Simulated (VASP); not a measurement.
Set up this calculation in VASP 6.6.1, as the native input.

- Task: single point
- Functional: PBEsol
- Potentials or basis: VASP PAW PBE potentials, release 64 (In_d, Sb)
- Cutoff: 500 eV
- k mesh: 12 × 12 × 12
- Occupations: gaussian, width 0.15 eV
- Spin: no spin polarisation
- Dipole correction: no
- Further INCAR settings: ALGO = Normal; EDIFF = 1e-06; NBANDS = 16

The structure of InSb lies in POSCAR:

```
InSb
1.0
    0.0000000000      3.2330727344      3.2330727344
    3.2330727344      0.0000000000      3.2330727344
    3.2330727344      3.2330727344      0.0000000000
In Sb
1 1
Direct
   -0.0079751376      0.0079751376     -0.0079751376
    0.7575204447      0.7424795553      0.7575204447
```

The input as run:

INCAR

```
SYSTEM = InSb
ALGO     = Normal         ! electronic algorithm
EDIFF    = 1E-6           ! SCF threshold, eV
ENCUT    = 500            ! plane-wave cutoff, eV
GGA      = PS             ! functional
GGA_COMPAT= .FALSE.      
ISIF     = 2              ! what is computed and relaxed
ISMEAR   = 0              ! smearing method
LASPH    = .TRUE.         ! aspherical terms in the spheres
LCHARG   = .TRUE.         ! write CHGCAR
LELF     = .TRUE.         ! ELF
LREAL    = .FALSE.        ! projectors in reciprocal space
LVHAR    = .TRUE.       
LWAVE    = .FALSE.        ! write WAVECAR
NBANDS   = 16             ! bands
NELM     = 120            ! most SCF steps
PREC     = Accurate       ! precision mode
SIGMA    = 0.15           ! smearing width, eV
```

KPOINTS

```
k-points
0
G
  12 12 12
  0 0 0
```

Potentials or basis: VASP PAW PBE potentials, release 64 (In_d, Sb).

Launch:

```bash
$ cat potpaw_PBE.64/In_d/POTCAR potpaw_PBE.64/Sb/POTCAR > POTCAR
$ mpirun -np 1 vasp_std > vasp.out
```

Results of the run:

```yaml
Pressure: 1.3 GPa
Largest_force: 0.700 eV/Å
```

Caveat: the PAW data sets were made with another functional, which shifts forces and pressure a little.

Wall time 2.7 min on 1 thread of Intel Xeon 6975P-C, on a shared host, peak memory 0.44 GiB.
